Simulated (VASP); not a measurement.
Input of a VASP 6.6.1 run:

Contents of INCAR:

```
PREC     = Accurate       # precision mode
ENCUT    = 520            # plane-wave cutoff, eV
EDIFF    = 1E-6           # SCF threshold, eV
ISMEAR   = -1             # smearing method
SIGMA    = 0.01           # smearing width, eV
LREAL    = False          # projectors in reciprocal space
LASPH    = True           # aspherical terms in the spheres
NELM     = 120            # most SCF steps
ALGO     = Normal         # electronic algorithm
ISIF     = 2              # what is computed and relaxed
LWAVE    = False          # write WAVECAR
LCHARG   = True           # write CHGCAR
GGA      = PE             # functional
LELF     = True           # ELF
LVHAR    = True         
NBANDS   = 106            # bands
NELECT   = 178.0        
GGA_COMPAT= False
```

File KPOINTS:

```
regular mesh
0
Gamma
  1 1 1
```

POSCAR

```
Hf8HO16
1.0
   -0.8929106200      5.2124939800      5.2775973300
    4.2687115500      0.0000000000      5.2725637200
    5.1616221700      5.2124939800     -0.0050336100
Hf O H
8 16 1
Direct
    0.4466065721      0.2718698690      0.0011643047
    0.9550710021      0.7729722730      0.5029657897
    0.0050088049      0.7766669199      0.9472883141
    0.5121790512      0.2772801179      0.4418067029
    0.0523652940      0.2340479427      0.4920180686
    0.5645944771      0.7328276080      0.9787337321
    0.4918417860      0.7241113233      0.5495040689
    1.0056084596      0.1908850103      0.0718970534
    0.1267536621      0.8463108470      0.6233412090
    0.6255252009      0.3448893648      0.1119043318
    0.1139718355      0.4074367996      0.1354778531
    0.6113761059      0.9170985667      0.6260983209
    0.3655568491      0.6599442594      0.8906153451
    0.8367887692      0.1923096966      0.4005680555
    0.3867813656      0.0848980127      0.3650430039
    0.8934011850      0.5811560300      0.8711259368
    0.3232567052      0.0514713637     -0.0135550525
    0.8003848633      0.5279461246      0.5512147792
    0.0441743144      0.1251883872      0.8047885846
    0.5423483757      0.6446473603      0.2895781486
    0.1983977460      0.4757939587      0.4458786815
    0.7018774809      0.9817694137      0.9358117007
    0.4474574268      0.3950386693      0.6883084893
    0.9214130873      0.8838804355      0.2020750207
    0.1494162515      0.9253719779      0.2951218159
```

Potentials or basis: VASP PAW PBE potentials, release 64 (Hf_pv, O, H).

Command:

```sh
$ cat potpaw_PBE.64/Hf_pv/POTCAR potpaw_PBE.64/O/POTCAR potpaw_PBE.64/H/POTCAR > POTCAR
$ mpirun -np 1 vasp_gam > vasp.out
```

(1) What does it give for the largest force?

## Answers

(1) 0.102 eV/Å.

Caveat: the k points lie up to 1.11 Å⁻¹ apart, too coarse for converged energies, forces and pressures; the cell carries a net charge on a neutralising background, which shifts energy and pressure.

Run time: the PBE single point behind this (25 atoms in its input) needed 2.2 min of wall time on one MPI rank of AMD EPYC 7R13. The host was shared with other jobs.
